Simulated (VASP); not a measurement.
# Ru (Fd-3m) in VASP: further runs

Runs on Ru. Level: PBEsol. Tasks: single point, relaxation of cell and atoms.

Everything below comes from runs of VASP 6.6.1. Logs are shortened: lines on timing, memory, paths and dates and some standing lists are left out, and cuts for length are marked.

## 1. The cell of the first run

The structure is cubic, space group Fd-3m (No. 227). The conventional cell has a = 5.391 Å, b = 5.391 Å, c = 5.391 Å, α = 90.00°, β = 90.00°, γ = 90.00°. Within 3.1 Å of Ru (site symmetry -43m) lie 4 Ru at 2.33 Å.

## 2. Single point, PBEsol

INCAR

```
SYSTEM = Ru
PREC = Accurate
ENCUT = 520
EDIFF = 1E-6
ISMEAR = 0
SIGMA = 0.1
LREAL = .False.
LASPH = .True.
NELM = 80
ALGO = Normal
ISIF = 2
LWAVE = .False.
LCHARG = .False.
GGA = PS
NBANDS = 21
```

KPOINTS

```
Automatic mesh
0
Gamma
  14 14 14
  0 0 0
```

POSCAR

```
Ru
1.0
    0.0000000000      2.6952798645      2.6952798645
    2.6952798645      0.0000000000      2.6952798645
    2.6952798645      2.6952798645      0.0000000000
Ru
2
Direct
    0.5000000000      0.5000000000      0.5000000000
    0.7500000000      0.7500000000      0.7500000000
```

Potentials or basis: VASP PAW PBE potentials, release 64 (Ru_pv).

Run with:

```bash
$ cat potpaw_PBE.64/Ru_pv/POTCAR > POTCAR
$ mpirun -np 1 vasp_std > vasp.out
```

OUTCAR:

```text
SYSTEM = Ru
   PREC = Accurate
   ENCUT = 520
   EDIFF = 1E-6
   ISMEAR = 0
   LREAL = .False.
   LASPH = .True.
   NELM = 80
   ISIF = 2
   GGA = PS

 ion  position               nearest neighbor table
   1  0.500  0.500  0.500-   2 2.33   2 2.33   2 2.33   2 2.33
   2  0.750  0.750  0.750-   1 2.33   1 2.33   1 2.33   1 2.33

  LATTYP: Found a face centered cubic cell.
 ALAT       =     5.3905597290

  Lattice vectors:

 A1 = (   0.0000000000,   2.6952798645,   2.6952798645)
 A2 = (   2.6952798645,   0.0000000000,   2.6952798645)
 A3 = (   2.6952798645,   2.6952798645,   0.0000000000)

Analysis of symmetry for initial positions (statically):
=====================================================================
 Subroutine PRICEL returns:
 Original cell was already a primitive cell.

 Routine SETGRP: Setting up the symmetry group for a
 face centered cubic supercell.

 Subroutine GETGRP returns: Found 48 space group operations
 (whereof 24 operations were pure point group operations)
 out of a pool of 48 trial point group operations.

The static configuration has the point symmetry T_d .
 The point group associated with its full space group is O_h .

Analysis of symmetry for dynamics (positions and initial velocities):
=====================================================================
 Subroutine PRICEL returns:
 Original cell was already a primitive cell.

 Routine SETGRP: Setting up the symmetry group for a
 face centered cubic supercell.

 Subroutine GETGRP returns: Found 48 space group operations
 (whereof 24 operations were pure point group operations)
 out of a pool of 48 trial point group operations.

The dynamic configuration has the point symmetry T_d .
 The point group associated with its full space group is O_h .

 Subroutine INISYM returns: Found 48 space group operations
 (whereof 24 operations are pure point group operations),
 and found     1 'primitive' translations

----------------------------------------------------------------------------------------

                                     Primitive cell

  volume of cell :      39.1599

  direct lattice vectors                    reciprocal lattice vectors
     0.000000000  2.695279864  2.695279864    -0.185509493  0.185509493  0.185509493
     2.695279864  0.000000000  2.695279864     0.185509493 -0.185509493  0.185509493
     2.695279864  2.695279864  0.000000000     0.185509493  0.185509493 -0.185509493

  length of vectors
     3.811701339  3.811701339  3.811701339     0.321311866  0.321311866  0.321311866

  position of ions in fractional coordinates (direct lattice)
     0.500000000  0.500000000  0.500000000
     0.750000000  0.750000000  0.750000000

  ion indices of the primitive-cell ions
   primitive index   ion index
                 1           1
                 2           2

----------------------------------------------------------------------------------------

 KPOINTS: Automatic mesh

Automatic generation of k-mesh.
 Grid dimensions read from file:
 generate k-points for:   14   14   14

 Generating k-lattice:

  Cartesian coordinates                     Fractional coordinates (reciprocal lattice)
    -0.013250678  0.013250678  0.013250678     0.071428571  0.000000000  0.000000000
     0.013250678 -0.013250678  0.013250678     0.000000000  0.071428571  0.000000000
     0.013250678  0.013250678 -0.013250678     0.000000000  0.000000000  0.071428571

  Length of vectors
     0.022950848  0.022950848  0.022950848

  Shift w.r.t. Gamma in fractional coordinates (k-lattice)
     0.000000000  0.000000000  0.000000000

 Subroutine IBZKPT returns following result:
 ===========================================

 Found    104 irreducible k-points:

 Following reciprocal coordinates:
            Coordinates               Weight
  0.000000  0.000000  0.000000      1.000000
  0.071429  0.000000  0.000000      8.000000
  0.142857  0.000000  0.000000      8.000000
  0.214286  0.000000  0.000000      8.000000
  0.285714  0.000000  0.000000      8.000000
  0.357143  0.000000  0.000000      8.000000
[... 16 lines left out ...]
  0.214286  0.142857  0.000000     24.000000
  0.285714  0.142857  0.000000     24.000000
 [... further k-points ...]
   k-points           NKPTS =    104   k-points in BZ     NKDIM =    104   number of bands    NBANDS=     21
   number of dos      NEDOS =    301   number of ions     NIONS =      2
   total plane-waves  NPLWV =  21952
   dimension x,y,z NGX =    28 NGY =   28 NGZ =   28
   dimension x,y,z NGXF=    56 NGYF=   56 NGZF=   56
   ions per type =               2
   NGX,Y,Z   is equivalent  to a cutoff of  12.21, 12.21, 12.21 a.u.
   NGXF,Y,Z  is equivalent  to a cutoff of  24.42, 24.42, 24.42 a.u.
 SYSTEM =  Ru
   PREC   = accura    normal or accurate (medium, high low for compatibility)
   ISTART =      0    job   : 0-new  1-cont  2-samecut
   ICHARG =      2    charge: 1-file 2-atom 10-const
   ISPIN  =      1    spin polarized calculation?
   LNONCOLLINEAR =      F non collinear calculations
   LSORBIT =      F    spin-orbit coupling
   LASPH  =      T    aspherical Exc in radial PAW
   ENCUT  =  520.0 eV  38.22 Ry    6.18 a.u.   7.09  7.09  7.09*2*pi/ulx,y,z
   NELM   =     80;   NELMIN=  2; NELMDL= -5     # of ELM steps
   EDIFF  = 0.1E-05   stopping-criterion for ELM
   LREAL  =      F    real-space projection
   EDIFFG = 0.1E-04   stopping-criterion for IOM
   NSW    =      0    number of steps for IOM
   IBRION =     -1    ionic relax: 0-MD 1-quasi-New 2-CG
   NFREE  =      0    steps in history (QN), initial steepest desc. (CG)
   ISIF   =      2    stress and relaxation
   ISYM   =      2    0-nonsym 1-usesym 2-fastsym
   POTIM  = 0.5000    time-step for ionic-motion
   TEBEG  =    0.0;   TEEND  =   0.0 temperature during run
   PSTRESS=    0.0 pullay stress
   NELECT =      28.0000    total number of electrons
   NUPDOWN=      -1.0000    fix difference up-down
   EMIN   =  10.00;   EMAX   =-10.00  energy-range for DOS
   EFERMI =   0.00;   METHOD = LEGACY
   ISMEAR =     0;   SIGMA  =   0.10  broadening in eV -4-tet -1-fermi 0-gaus
   EFERMI_NEDOS =   21; number of points for ismear=-14 and -15
   IALGO  =     38    algorithm
   IMIX   =      4    mixing-type and parameters
     AMIX     =   0.40;   BMIX     =  1.00
     AMIX_MAG =   1.60;   BMIX_MAG =  1.00
  volume/ion in A,a.u.               =      19.58       132.13
  Fermi-wavevector in a.u.,A,eV,Ry     =   1.463908  2.766384 29.157628  2.143025
  Thomas-Fermi vector in A             =   2.579947
   LORBIT       =      0    0 simple, 1 ext, 2 COOP (PROOUT), +10 PAW based schemes
   GGA     = PS    functional components
   LHFCALC =     F    Hartree Fock is set to
   AEXX    =    0.0000 exact exchange contribution
   IVDW    =     0    specifies the selected vdW correction
   LEPSILON=     F    determine dielectric tensor
   LRPA    =     F    only Hartree local field effects (RPA)
 non-spin polarized calculation
 Gauss-broadening in eV      SIGMA  =   0.10
  energy-cutoff  :      520.00
  volume of cell :       39.16
 maximum number of plane-waves:      1067
   NGX = 15   NGY = 15   NGZ = 15

 number of electron      27.9999988 magnetization

 Free energy of the ion-electron system (eV)
  ---------------------------------------------------
  ext. energy  EPLUGINS =         0.00000000
  ---------------------------------------------------
  free energy    TOTEN  =       -17.59384357 eV

  energy without entropy =      -17.58547309  energy(sigma->0) =      -17.58965833

 E-fermi :   7.2935     XC(G=0): -11.7168

 val. band max:        7.2837164619   @ k =  -0.4286   0.0714   0.0000
 cond. band min:       7.3064399540   @ k =   0.2857   0.1429   0.0000
 fundamental gap:      0.0227234921
 Fermi energy:         7.2934541456

 k-point     1 :       0.0000    0.0000    0.0000
  band No.  band energies     occupation
      1     -35.8768      2.00000
      2     -35.8768      2.00000
      3     -35.8768      2.00000
      4     -34.9104      2.00000
      5     -34.9104      2.00000
      6     -34.9104      2.00000
[... 13 lines left out ...]
     20      19.9242      0.00000
     21      20.4560      0.00000

 k-point     2 :       0.0714    0.0000    0.0000
  band No.  band energies     occupation
      1     -35.8826      2.00000
      2     -35.8826      2.00000
      3     -35.8759      2.00000
      4     -34.9118      2.00000
      5     -34.9042      2.00000
      6     -34.9042      2.00000
[... 13 lines left out ...]
     20      19.0513      0.00000
     21      20.3739      0.00000

 k-point     3 :       0.1429    0.0000    0.0000
  band No.  band energies     occupation
      1     -35.8987      2.00000
      2     -35.8987      2.00000
      3     -35.8734      2.00000
      4     -34.9155      2.00000
      5     -34.8872      2.00000
      6     -34.8872      2.00000
[... 13 lines left out ...]
     20      18.0604      0.00000
     21      19.2816      0.00000

 k-point     4 :       0.2143    0.0000    0.0000
  band No.  band energies     occupation
      1     -35.9210      2.00000
      2     -35.9210      2.00000
      3     -35.8701      2.00000
      4     -34.9205      2.00000
      5     -34.8635      2.00000
      6     -34.8635      2.00000
[... 13 lines left out ...]
     20      18.0565      0.00000
     21      18.5671      0.00000

 k-point     5 :       0.2857    0.0000    0.0000
  band No.  band energies     occupation
      1     -35.9446      2.00000
      2     -35.9446      2.00000
      3     -35.8669      2.00000
      4     -34.9257      2.00000
      5     -34.8383      2.00000
      6     -34.8383      2.00000
[... 13 lines left out ...]
     20      18.0558      0.00000
     21      18.1653      0.00000

 k-point     6 :       0.3571    0.0000    0.0000
  band No.  band energies     occupation
      1     -35.9650      2.00000
      2     -35.9650      2.00000
      3     -35.8642      2.00000
      4     -34.9299      2.00000
      5     -34.8165      2.00000
      6     -34.8165      2.00000
[... 13 lines left out ...]
     20      18.0565      0.00000
     21      18.0704      0.00000

 k-point     7 :       0.4286    0.0000    0.0000
  band No.  band energies     occupation
      1     -35.9787      2.00000
      2     -35.9787      2.00000
      3     -35.8626      2.00000
      4     -34.9327      2.00000
      5     -34.8019      2.00000
      6     -34.8019      2.00000
[... 13 lines left out ...]
     20      18.1299      0.00000
     21      18.1299      0.00000
[... 291 lines left out ...]
      1     -35.9288      2.00000
      2     -35.9025      2.00000
      3     -35.8587      2.00000
      4     -34.9310      2.00000
      5     -34.8831      2.00000
      6     -34.8562      2.00000
[... 13 lines left out ...]
     20      18.0575      0.00000
     21      18.3270      0.00000

 k-point    21 :      -0.0714    0.0714    0.0000
  band No.  band energies     occupation
      1     -35.9022      2.00000
      2     -35.8873      2.00000
      3     -35.8682      2.00000
      4     -34.9202      2.00000
      5     -34.8992      2.00000
      6     -34.8838      2.00000
[... 13 lines left out ...]
     20      18.4533      0.00000
     21      19.1863      0.00000

 k-point    22 :       0.1429    0.1429    0.0000
  band No.  band energies     occupation
      1     -35.9241      2.00000
      2     -35.9241      2.00000
      3     -35.8302      2.00000
      4     -34.9610      2.00000
      5     -34.8605      2.00000
      6     -34.8605      2.00000
[... 13 lines left out ...]
     20      18.3027      0.00000
     21      18.5105      0.00000

 k-point    23 :       0.2143    0.1429    0.0000
  band No.  band energies     occupation
      1     -35.9473      2.00000
      2     -35.9470      2.00000
      3     -35.8088      2.00000
      4     -34.9840      2.00000
      5     -34.8363      2.00000
      6     -34.8361      2.00000
[... 13 lines left out ...]
     20      18.0522      0.00000
     21      18.1832      0.00000

 k-point    24 :       0.2857    0.1429    0.0000
  band No.  band energies     occupation
      1     -35.9744      2.00000
      2     -35.9704      2.00000
      3     -35.7894      2.00000
      4     -35.0043      2.00000
      5     -34.8112      2.00000
      6     -34.8087      2.00000
[... 13 lines left out ...]
     20      17.8200      0.00000
     21      18.0521      0.00000

 [... further k-points ...]

------------------------ aborting loop because EDIFF is reached ----------------------------------------

  FORCE on cell =-STRESS in cart. coord.  units (eV):
  Direction    XX          YY          ZZ          XY          YZ          ZX
  --------------------------------------------------------------------------------------
  -------------------------------------------------------------------------------------
  Total        0.0638843      0.0638843      0.0638843      0.0000000      0.0000000      0.0000000
  in kB        2.6137442      2.6137442      2.6137442      0.0000000      0.0000000      0.0000000
  external PRESSURE =       2.6137442 kB  Pullay stress =       0.0000000 kB

 VOLUME and BASIS-vectors are now :
 -----------------------------------------------------------------------------
  energy-cutoff  :      520.00
  volume of cell :       39.16
      direct lattice vectors                 reciprocal lattice vectors
     0.000000000  2.695279864  2.695279864    -0.185509493  0.185509493  0.185509493
     2.695279864  0.000000000  2.695279864     0.185509493 -0.185509493  0.185509493
     2.695279864  2.695279864  0.000000000     0.185509493  0.185509493 -0.185509493

 POSITION                                       TOTAL-FORCE (eV/Angst)
 -----------------------------------------------------------------------------------
      2.69528      2.69528      2.69528        -0.000000     -0.000000     -0.000000
      4.04292      4.04292      4.04292         0.000000      0.000000      0.000000
 -----------------------------------------------------------------------------------
    total drift:                                0.000000      0.000000      0.000000

  FREE ENERGIE OF THE ION-ELECTRON SYSTEM (eV)
  ---------------------------------------------------
  free  energy   TOTEN  =       -17.5938435676 eV

  energy  without entropy=      -17.5854730891  energy(sigma->0) =      -17.58965833
```

It took 25 s on 1 thread of Intel Xeon 6975P-C (Granite Rapids), shared host; peak memory 0.19 GiB.

Results:

```yaml
Free_energy: -17.5938 eV
Pressure: 0.3 GPa
Band_gap_on_the_k_mesh: zero (band 14 reaches 7.74 eV, above the bottom of band 15 at 6.78 eV)
```

Caveat: the PAW data sets were made with another functional, which shifts forces and pressure a little.

## 3. Relaxation of cell and atoms, PBEsol

INCAR

```
SYSTEM = Ru
ALGO = Normal
EDIFF = 1E-6
EDIFFG = -0.01
ENCUT = 600
GGA = PS
IBRION = 2
ISIF = 3
ISMEAR = 0
LASPH = .True.
LCHARG = .False.
LREAL = .False.
LWAVE = .False.
NELM = 80
NSW = 80
PREC = Accurate
SIGMA = 0.1
```

KPOINTS

```
k-points
0
Gamma
  14 14 14
  0 0 0
```

POSCAR is that of step 2.

Potentials or basis: VASP PAW PBE potentials, release 64 (Ru_pv).

Run with:

```bash
$ cat potpaw_PBE.64/Ru_pv/POTCAR > POTCAR
$ mpirun -np 1 vasp_std > vasp.out
```

Wall time 53 s (1 thread of Intel Xeon 6975P-C (Granite Rapids), shared host); peak memory 0.22 GiB.

Results (log left out):

```
Free energy                            : -17.5944 eV
Relaxed volume                         : 19.61 Å³/atom
Relaxed cell                           : a = 3.814 Å, b = 3.814 Å, c = 3.814 Å, α = 60.00°, β = 60.00°, γ = 60.00°
Space group after relaxing (to 0.05 Å) : Fd-3m (No. 227)
Energy gained by relaxing              : 0.0 meV/atom
Ionic steps                            : 3
Pressure after relaxing                : 0.0 GPa
Band gap on the k mesh                 : zero (band 14 reaches 7.72 eV, above the bottom of band 15 at 6.76 eV)
```

Final structure:
```yaml
crystal:
  lattice:
    - [0.00000, 2.69659, 2.69659]
    - [2.69659, 0.00000, 2.69659]
    - [2.69659, 2.69659, 0.00000]
  atoms:
    - { symbol: Ru, position: [0.50000, 0.50000, 0.50000] }
    - { symbol: Ru, position: [0.75000, 0.75000, 0.75000] }
```

Levels at points of the mesh, in eV from the Fermi level:
```
           k point  band 11  band 12  band 13  band 14  band 15  band 16  band 17  band 18
(0.00, 0.00, 0.00)    -3.29    -3.29    -0.47    -0.47    -0.47     1.98     1.98    10.76
(0.50, 0.00, 0.00)    -3.56    -3.29    -0.44     0.27     0.27     1.49     1.49     3.18
(0.50, 0.50, 0.00)    -1.40    -1.40    -1.30    -1.30     1.79     1.79     3.47     3.47
```

Caveat: the PAW data sets were made with another functional, which shifts forces and pressure a little.
